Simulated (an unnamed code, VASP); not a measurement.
## One calculation of RuBrCl, two programs

The input INCAR:

```
SYSTEM = RuBrCl
PREC     = Accurate       ! precision mode
ENCUT    = 520            ! plane-wave cutoff, eV
EDIFF    = 1E-6           ! SCF threshold, eV
ISMEAR   = 0              ! smearing method
SIGMA    = 0.01           ! smearing width, eV
LREAL    = .FALSE.        ! projectors in reciprocal space
LASPH    = .TRUE.         ! aspherical terms in the spheres
NELM     = 100            ! most SCF steps
ALGO     = Normal         ! electronic algorithm
ISIF     = 2              ! what is computed and relaxed
LWAVE    = .FALSE.        ! write WAVECAR
LCHARG   = .TRUE.         ! write CHGCAR
LDIPOL   = .TRUE.       
IDIPOL   = 3            
DIPOL    = 0.5 0.5 0.296
GGA      = PE             ! functional
LELF     = .TRUE.         ! ELF
LVHAR    = .TRUE.       
LVACPOTAV= .TRUE.       
NBANDS   = 21             ! bands
```

The input KPOINTS:

```
regular mesh
0
G
  12 12 1
  0 0 0
```

File POSCAR:

```
RuBrCl
1.0
    3.5244035084      0.0000000000      0.0000000000
   -1.7622017542      3.0522229715      0.0000000000
    0.0000000000      0.0000000000     30.4143633616
Ru Cl Br
1 1 1
Direct
    0.3333333333      0.6666666667      0.2900895818
    0.6666666667      0.3333333333      0.3493763032
    0.6666666667      0.3333333333      0.2482725720
```

Input for the unnamed code:

```yaml
crystal:
  lattice:
    - [3.5244035084, 0.0, 0.0]
    - [-1.7622017542, 3.0522229715, 0.0]
    - [0.0, 0.0, 30.4143633616]
  atoms:
    - { symbol: Ru, position: [0.3333333333, 0.6666666667, 0.2900895818] }
    - { symbol: Cl, position: [0.6666666667, 0.3333333333, 0.3493763032] }
    - { symbol: Br, position: [0.6666666667, 0.3333333333, 0.248272572] }
  periodic: [true, true, false]
kpoints:
  mp_grid: { grid: [12, 12, 1] }
  band_path:
    path:
      - [0.0, 0.0, 0.0]
      - [0.5, 0.0, 0.0]
      - [0.3333333333, 0.3333333333, 0.0]
      - [-0.135417, 0.270833, 0.0]
    npoints: 1
hamiltonian:
  xc: pbe
scf:
  occupations: { method: fixed }
  n_extra_bands: 4
output:
  forces: true
  stress: true
  eigenvalues: true
```

Alike in both runs: task single point; functional PBE; k mesh 12 × 12 × 1; no spin polarisation.

```csv
,VASP,unnamed code
version,VASP 6.6.1,unnamed code
potentials or method,"VASP PAW PBE potentials, release 64 (Ru_pv, Cl, Br)","plane waves, PAW"
plane-wave cutoff (eV),520,420
occupations,"gaussian, width 0.01 eV",fixed
valence electrons in the cell,28,30
```

|  | VASP | unnamed code | unnamed code less VASP |
| --- | --- | --- | --- |
| gap on the k mesh at the Fermi level (eV) | 0.40 | 0.41 | +0.004 |
| rms of the force components (eV/Å) | 0.063 | 0.072 | +0.0083 |

Atom by atom the forces differ by 0.011 eV/Å (rms over components). VASP's potentials hold 28 valence electrons a cell and the unnamed code's 30, so a difference there can come from the potentials and not from the codes.

How long it took:

|  | unnamed code | VASP |
| --- | --- | --- |
| wall time | 8.5 s | not given |
| run on | 2 threads | 1 core |
| processor | Arm Neoverse V2 | Intel Xeon Platinum 8259CL (Skylake/Cascade Lake) |
| launch command | `dft run input.yaml --threads 2 --pin off --max-ram 2764MiB --backend cpu --events-out ev --progress --plain --runs-dir out` | `mpirun -np 1 vasp_std > vasp.out` |

Each run was timed once on a host shared with other jobs, which can slow it. A run may also have computed things that aren't shown. The unnamed code was a development build. These times show the scale of the cost.
